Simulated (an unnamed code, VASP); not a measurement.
## One calculation of SnO2, two programs

```
Sn O
1.0
     2.94263    0.00000    0.00000
    -1.47132    2.54840    0.00000
     0.00000    0.00000   12.31965
Sn O
2 4
Direct
  0.00000 0.00000 0.50000
  0.00000 0.00000 0.00000
  0.66667 0.33333 0.40187
  0.66667 0.33333 0.09813
  0.33333 0.66667 0.59813
  0.33333 0.66667 0.90187
```

Alike in both runs: task single point; functional PBE; dispersion D3(BJ); k mesh 12 × 12 × 4; occupations gaussian, width 0.05 eV; no spin polarisation.

|  | VASP | unnamed code |
| --- | --- | --- |
| version | VASP 6.6.1 | unnamed code |
| potentials or method | VASP PAW PBE potentials, release 64 (Sn_d, O) | scalar-relativistic, plane waves, PAW |
| plane-wave cutoff (eV) | 520 | 420 |
| valence electrons in the cell | 52 | 52 |

VASP gave:

| Quantity | Value |
| --- | --- |
| gap on the k mesh at the Fermi level (eV) | 3.21 |
| least direct gap on the mesh (eV) | 3.21 |
| pressure (GPa) | 15.4 |
| traceless stress, the component that is largest in VASP (GPa) | -24.77 |
| rms of the force components (eV/Å) | 0.445 |

Q: What did the unnamed code give for the same quantities?

A: gap on the k mesh at the Fermi level (eV): 3.23; least direct gap on the mesh (eV): 3.23; pressure (GPa): 14.6; traceless stress, the component that is largest in VASP (GPa): -24.64; rms of the force components (eV/Å): 0.489.

Atom by atom the forces differ by 0.044 eV/Å (rms over components).

How long it took:

|  | VASP | unnamed code |
| --- | --- | --- |
| wall time | not given | 9.7 s |
| run on | 1 core | 1 thread |
| processor | Intel Xeon Platinum 8488C (Sapphire Rapids) | Arm Neoverse V1 |
| launch command | `mpirun -np 1 vasp_std > vasp.out` | `dft run input.yaml --threads 1 --pin off --max-ram 2560MiB --backend cpu --events-out ev --progress --plain --runs-dir out` |

Each run was timed once on a host shared with other jobs, which can slow it. A run may also have computed things that aren't shown. The unnamed code was a development build.
